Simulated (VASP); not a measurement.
# Ga2O3 (P1) in VASP: single point with LDA

Aim: the single point of Ga2O3 with LDA.

All numbers are computed with VASP 6.6.1; they aren't measurements. Logs are shortened: lines on timing, memory, paths and dates and some standing lists are left out, and cuts for length are marked.

### 1 The cell of the first run

The typed cell holds 10 atoms: a = 5.194 Å, b = 5.408 Å, c = 5.506 Å, α = 56.08°, β = 53.68°, γ = 54.68°.

### 2 Single point, LDA

Input file INCAR:

```
SYSTEM = Ga2O3
PREC = Accurate
ENCUT = 520
EDIFF = 1E-7
ISMEAR = -1
SIGMA = 0.05
LREAL = .False.
LASPH = .True.
NELM = 60
ALGO = Normal
ISIF = 2
LWAVE = .False.
LCHARG = .False.
GGA = CA
NBANDS = 55
```

Input file KPOINTS:

```
regular mesh
0
Gamma
  7 7 6
  0 0 0
```

Input file POSCAR:

```
Ga2O3
1.0
    2.3179212500      1.2581264500      4.4742662200
   -2.5509934300      1.4286969400      4.5491501200
    0.0311823000     -3.0043605900      4.6137079300
Ga O
4 6
Direct
    0.3553244100      0.3576517600      0.3548632800
    0.1425823200      0.1442742200      0.1480931700
    0.6468463500      0.6419328800      0.6452237600
    0.8592894300      0.8523076500      0.8544967900
    0.5515900100      0.9481765900      0.2505836600
    0.2498911000      0.5524962900      0.9485709500
    0.9446932100      0.2544862100      0.5497006100
    0.4476117200      0.0548504200      0.7469451800
    0.7492186700      0.4434973300      0.0559413900
    0.0529527900      0.7503266700      0.4455812100
```

Potentials or basis: VASP PAW LDA potentials, release 64 (Ga_d, O).

Launch:

```
$ cat potpaw_LDA.64/Ga_d/POTCAR potpaw_LDA.64/O/POTCAR > POTCAR
$ mpirun -np 1 vasp_std > vasp.out
```

OUTCAR:

```text
SYSTEM = Ga2O3
   PREC = Accurate
   ENCUT = 520
   EDIFF = 1E-7
   ISMEAR = -1
   LREAL = .False.
   LASPH = .True.
   NELM = 60
   ISIF = 2
   GGA = CA

 ion  position               nearest neighbor table
   1  0.355  0.358  0.355-   9 1.83  10 1.90   8 1.99   7 2.00   5 2.09   6 2.14   3 2.77   2 2.88

   2  0.143  0.144  0.148-   9 1.88   8 1.95  10 1.95   5 2.03   7 2.09   6 2.09   4 2.81   1 2.88

   3  0.647  0.642  0.645-   6 1.86   7 1.89  10 1.99   5 2.00   8 2.10   9 2.15   1 2.77   4 2.87

   4  0.859  0.852  0.854-   6 1.88   5 1.94   7 1.98   8 2.05   9 2.10  10 2.11   2 2.81   3 2.87

   5  0.552  0.948  0.251-   4 1.94   3 2.00   2 2.03   1 2.09
   6  0.250  0.552  0.949-   3 1.86   4 1.88   2 2.09   1 2.14
   7  0.945  0.254  0.550-   3 1.89   4 1.98   1 2.00   2 2.09
   8  0.448  0.055  0.747-   2 1.95   1 1.99   4 2.05   3 2.10
   9  0.749  0.443  0.056-   1 1.83   2 1.88   4 2.10   3 2.15
  10  0.053  0.750  0.446-   1 1.90   2 1.95   3 1.99   4 2.11

  LATTYP: Found a triclinic cell.
 ALAT       =     5.4077268090
 B/A-ratio  =     1.6435516736
 C/A-ratio  =     2.4214962394
 COS(alpha) =     0.0018012214
 COS(beta)  =     0.4532947307
 COS(gamma) =     0.8790179166

  Lattice vectors:

 A1 = (   2.5509934300,  -1.4286969400,  -4.5491501200)
 A2 = (   7.4199081100,  -1.5992674300,  -4.6240340200)
 A3 = (  -6.9225814500,  -6.7787399400,  -8.8090907300)

Analysis of symmetry for initial positions (statically):
=====================================================================
 Subroutine PRICEL returns:
 Original cell was already a primitive cell.

 Routine SETGRP: Setting up the symmetry group for a
 triclinic supercell.

 Subroutine GETGRP returns: Found  1 space group operations
 (whereof  1 operations were pure point group operations)
 out of a pool of  2 trial point group operations.

The static configuration has the point symmetry C_1 .

Analysis of symmetry for dynamics (positions and initial velocities):
=====================================================================
 Subroutine PRICEL returns:
 Original cell was already a primitive cell.

 Routine SETGRP: Setting up the symmetry group for a
 triclinic supercell.

 Subroutine GETGRP returns: Found  1 space group operations
 (whereof  1 operations were pure point group operations)
 out of a pool of  2 trial point group operations.

The dynamic configuration has the point symmetry C_1 .

 Subroutine INISYM returns: Found  1 space group operations
 (whereof  1 operations are pure point group operations),
 and found     1 'primitive' translations

----------------------------------------------------------------------------------------

                                     Primitive cell

  volume of cell :      96.0364

  direct lattice vectors                    reciprocal lattice vectors
     2.317921250  1.258126450  4.474266220     0.210949918  0.124029924  0.079340244
    -2.550993430  1.428696940  4.549150120    -0.200412868  0.109903017  0.072921310
     0.031182300 -3.004360590  4.613707930    -0.006965735 -0.228646511  0.067902140

  length of vectors
     5.193717290  5.407726809  5.505765683     0.257251170  0.239919796  0.238617789

  position of ions in fractional coordinates (direct lattice)
     0.355324410  0.357651760  0.354863280
     0.142582320  0.144274220  0.148093170
     0.646846350  0.641932880  0.645223760
     0.859289430  0.852307650  0.854496790
     0.551590010  0.948176590  0.250583660
     0.249891100  0.552496290  0.948570950
     0.944693210  0.254486210  0.549700610
     0.447611720  0.054850420  0.746945180
     0.749218670  0.443497330  0.055941390
     0.052952790  0.750326670  0.445581210

  ion indices of the primitive-cell ions
   primitive index   ion index
                 1           1
                 2           2
                 3           3
                 4           4
                 5           5
                 6           6
                 7           7
                 8           8
                 9           9
                10          10

----------------------------------------------------------------------------------------

 KPOINTS: regular mesh

Automatic generation of k-mesh.
 Grid dimensions read from file:
 generate k-points for:    7    7    6

 Generating k-lattice:

  Cartesian coordinates                     Fractional coordinates (reciprocal lattice)
     0.030135703  0.017718561  0.011334321     0.142857143  0.000000000  0.000000000
    -0.028630410  0.015700431  0.010417330     0.000000000  0.142857143 -0.000000000
    -0.001160956 -0.038107752  0.011317023     0.000000000  0.000000000  0.166666667

  Length of vectors
     0.036750167  0.034274257  0.039769631

  Shift w.r.t. Gamma in fractional coordinates (k-lattice)
     0.000000000  0.000000000  0.000000000

 Subroutine IBZKPT returns following result:
 ===========================================

 Found    148 irreducible k-points:

 Following reciprocal coordinates:
            Coordinates               Weight
  0.000000  0.000000  0.000000      1.000000
  0.142857  0.000000  0.000000      2.000000
  0.285714 -0.000000  0.000000      2.000000
  0.428571 -0.000000  0.000000      2.000000
 -0.000000  0.142857  0.000000      2.000000
  0.142857  0.142857  0.000000      2.000000
[... 16 lines left out ...]
 -0.428571  0.428571 -0.000000      2.000000
 -0.285714  0.428571  0.000000      2.000000
 [... further k-points ...]
   k-points           NKPTS =    148   k-points in BZ     NKDIM =    148   number of bands    NBANDS=     55
   number of dos      NEDOS =    301   number of ions     NIONS =     10
   total plane-waves  NPLWV =  67200
   dimension x,y,z NGX =    40 NGY =   40 NGZ =   42
   dimension x,y,z NGXF=    80 NGYF=   80 NGZF=   84
   ions per type =               4   6
   NGX,Y,Z   is equivalent  to a cutoff of  12.80, 12.30, 12.68 a.u.
   NGXF,Y,Z  is equivalent  to a cutoff of  25.61, 24.59, 25.36 a.u.
 SYSTEM =  Ga2O3
   PREC   = accura    normal or accurate (medium, high low for compatibility)
   ISTART =      0    job   : 0-new  1-cont  2-samecut
   ICHARG =      2    charge: 1-file 2-atom 10-const
   ISPIN  =      1    spin polarized calculation?
   LNONCOLLINEAR =      F non collinear calculations
   LSORBIT =      F    spin-orbit coupling
   LASPH  =      T    aspherical Exc in radial PAW
   ENCUT  =  520.0 eV  38.22 Ry    6.18 a.u.   9.66 10.05 10.24*2*pi/ulx,y,z
   NELM   =     60;   NELMIN=  2; NELMDL= -5     # of ELM steps
   EDIFF  = 0.1E-06   stopping-criterion for ELM
   LREAL  =      F    real-space projection
   EDIFFG = 0.1E-05   stopping-criterion for IOM
   NSW    =      0    number of steps for IOM
   IBRION =     -1    ionic relax: 0-MD 1-quasi-New 2-CG
   NFREE  =      0    steps in history (QN), initial steepest desc. (CG)
   ISIF   =      2    stress and relaxation
   ISYM   =      2    0-nonsym 1-usesym 2-fastsym
   POTIM  = 0.5000    time-step for ionic-motion
   TEBEG  =    0.0;   TEEND  =   0.0 temperature during run
   PSTRESS=    0.0 pullay stress
   NELECT =      88.0000    total number of electrons
   NUPDOWN=      -1.0000    fix difference up-down
   EMIN   =  10.00;   EMAX   =-10.00  energy-range for DOS
   EFERMI =   0.00;   METHOD = LEGACY
   ISMEAR =    -1;   SIGMA  =   0.05  broadening in eV -4-tet -1-fermi 0-gaus
   EFERMI_NEDOS =   21; number of points for ismear=-14 and -15
   IALGO  =     38    algorithm
   IMIX   =      4    mixing-type and parameters
     AMIX     =   0.40;   BMIX     =  1.00
     AMIX_MAG =   1.60;   BMIX_MAG =  1.00
  volume/ion in A,a.u.               =       9.60        64.81
  Fermi-wavevector in a.u.,A,eV,Ry     =   1.590097  3.004848 34.401101  2.528410
  Thomas-Fermi vector in A             =   2.688845
   LORBIT       =      0    0 simple, 1 ext, 2 COOP (PROOUT), +10 PAW based schemes
   GGA     = CA    functional components
   LHFCALC =     F    Hartree Fock is set to
   AEXX    =    0.0000 exact exchange contribution
   IVDW    =     0    specifies the selected vdW correction
   LEPSILON=     F    determine dielectric tensor
   LRPA    =     F    only Hartree local field effects (RPA)
 non-spin polarized calculation
  energy-cutoff  :      520.00
  volume of cell :       96.04
 maximum number of plane-waves:      2610
   NGX = 19   NGY = 21   NGZ = 21

 number of electron      88.0000001 magnetization

 Free energy of the ion-electron system (eV)
  ---------------------------------------------------
  ext. energy  EPLUGINS =         0.00000000
  ---------------------------------------------------
  free energy    TOTEN  =       -67.84854379 eV

  energy without entropy =      -67.84854379  energy(sigma->0) =      -67.84854379

 E-fermi :   5.6230     XC(G=0): -12.7768

 val. band max:        4.5066131115   @ k =   0.0000  -0.1429   0.1667
 cond. band min:       7.1232234237   @ k =   0.0000   0.0000   0.0000
 fundamental gap:      2.6166103122
 Fermi energy:         5.6230240354

 k-point     1 :       0.0000    0.0000    0.0000
  band No.  band energies     occupation
      1     -14.5744      2.00000
      2     -12.6115      2.00000
      3     -12.5885      2.00000
      4     -12.5617      2.00000
      5     -12.2357      2.00000
      6     -12.1272      2.00000
[... 47 lines left out ...]
     54      15.5593      0.00000
     55      16.3343      0.00000

 k-point     2 :       0.1429    0.0000    0.0000
  band No.  band energies     occupation
      1     -14.4642      2.00000
      2     -12.6497      2.00000
      3     -12.6209      2.00000
      4     -12.5756      2.00000
      5     -12.2682      2.00000
      6     -12.1648      2.00000
[... 47 lines left out ...]
     54      15.9454      0.00000
     55      16.2476      0.00000
[... 1216 lines left out ...]
     54      16.2720      0.00000
     55      16.4036      0.00000

 k-point    24 :      -0.2857    0.4286    0.0000
  band No.  band energies     occupation
      1     -13.5347      2.00000
      2     -13.2382      2.00000
      3     -12.8536      2.00000
      4     -12.7434      2.00000
      5     -12.3902      2.00000
      6     -12.2032      2.00000
[... 47 lines left out ...]
     54      15.9481      0.00000
     55      16.7924      0.00000

 [... further k-points ...]
[... 5 lines left out ...]
  --------------------------------------------------------------------------------------
  -------------------------------------------------------------------------------------
  Total        3.6850064     -1.8286722     -3.6252877      5.9019239      3.3293928      2.2048742
  in kB       61.4770197    -30.5077673    -60.4807316     98.4618898     55.5443119     36.7839508
  external PRESSURE =      -9.8371597 kB  Pullay stress =       0.0000000 kB

 VOLUME and BASIS-vectors are now :
 -----------------------------------------------------------------------------
  energy-cutoff  :      520.00
  volume of cell :       96.04
      direct lattice vectors                 reciprocal lattice vectors
     2.317921250  1.258126450  4.474266220     0.210949918  0.124029924  0.079340244
    -2.550993430  1.428696940  4.549150120    -0.200412868  0.109903017  0.072921310
     0.031182300 -3.004360590  4.613707930    -0.006965735 -0.228646511  0.067902140

 POSITION                                       TOTAL-FORCE (eV/Angst)
 -----------------------------------------------------------------------------------
     -0.07769     -0.10812      4.85406         0.510341     -0.722110     -0.342934
     -0.03293     -0.05941      1.97753         0.203639      0.044418      0.106870
     -0.11811     -0.20754      8.79129        -0.745793      0.507250      0.180640
     -0.15582     -0.26843     11.66436        -0.399009      0.149139     -0.121395
     -1.13244      1.29578      7.93748         0.228370      0.151478     -0.043801
     -0.80061     -1.74610      8.00790        -0.072225     -0.161206     -0.164228
      1.55767     -0.09937      7.92066         0.201663     -0.178563     -0.127786
      0.92090     -1.60258      5.69844        -0.064799     -0.336535      0.043499
      0.60702      1.40817      5.62784         0.054869      0.675678      0.289387
     -1.77744     -0.20008      5.70606         0.082942     -0.129549      0.179748
 -----------------------------------------------------------------------------------
    total drift:                               -0.000121      0.000270      0.000040

  FREE ENERGIE OF THE ION-ELECTRON SYSTEM (eV)
  ---------------------------------------------------
  free  energy   TOTEN  =       -67.8485437864 eV

  energy  without entropy=      -67.8485437864  energy(sigma->0) =      -67.84854379
```

Wall time 15 min (1 thread of AMD EPYC 9755, shared host); peak memory 0.57 GiB.

What came out:

* Free energy: -67.8485 eV
* Pressure: -1.0 GPa
* Largest force: 0.948 eV/Å
* Band gap on the k mesh: 2.62 eV (least direct gap 2.80 eV)

Forces on the atoms (eV/Å):
```
Ga   0.510 -0.722 -0.343
Ga   0.204  0.044  0.107
Ga  -0.746  0.507  0.181
Ga  -0.399  0.149 -0.121
O    0.228  0.151 -0.044
O   -0.072 -0.161 -0.164
O    0.202 -0.179 -0.128
O   -0.065 -0.337  0.043
O    0.055  0.676  0.289
O    0.083 -0.130  0.180
```

Caveat: the stress differs along the axes, from -6 to 6 GPa. A k mesh can miss the band edges.
